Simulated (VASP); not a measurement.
Here is a VASP 6.6.1 calculation.

INCAR

```
SYSTEM = Mg2ZnO3
PREC = Accurate
ENCUT = 520
EDIFF = 1E-6
ISMEAR = 0
SIGMA = 0.02
LREAL = .FALSE.
LASPH = .TRUE.
NELM = 100
ALGO = Normal
ISIF = 2
LWAVE = .FALSE.
LCHARG = .FALSE.
GGA = PS
NBANDS = 26
```

File KPOINTS:

```
Automatic mesh
0
G
  12 12 4
  0 0 0
```

File POSCAR:

```
Mg2ZnO3
1.0
    2.9968604837      0.0000000000      0.0000000000
   -1.4984302418      2.5953573104      0.0000000000
    0.0000000000      0.0000000000      7.3066930200
Mg Zn O
2 1 3
Direct
    0.3333333333      0.6666666667      0.6663174220
    0.6666666667      0.3333333333      0.3336825780
    0.0000000000      0.0000000000      0.0000000000
    0.3333333333      0.6666666667      0.1711947881
    0.6666666667      0.3333333333      0.8288052119
    0.0000000000      0.0000000000      0.5000000000
```

Potentials or basis: VASP PAW PBE potentials, release 64 (Mg, Zn, O).

Command:

```sh
$ cat potpaw_PBE.64/Mg/POTCAR potpaw_PBE.64/Zn/POTCAR potpaw_PBE.64/O/POTCAR > POTCAR
$ mpirun -np 1 vasp_std > vasp.out
```

Task: What does it give for the band gap on the k mesh?

Result: 3.04 eV (least direct gap 3.13 eV).

Task: Predict the pressure.

Result: 0.1 GPa.

Task: What does it give for the largest force?

Result: 0.074 eV/Å.

Forces in eV/Å, atoms in the order of the input:
```
Mg   0.000  0.000 -0.003
Mg   0.000  0.000  0.003
Zn   0.000  0.000  0.000
O    0.000  0.000  0.074
O    0.000  0.000 -0.074
O    0.000  0.000  0.000
```

Caveat: the PAW data sets were made with another functional, which shifts forces and pressure a little. A k mesh can miss the band edges.

Cost: the PBEsol single point behind this (6 atoms in its input) took 38 s of wall time on one MPI rank of Intel Xeon 6975P-C (Granite Rapids). The host was shared, so the time is rough.
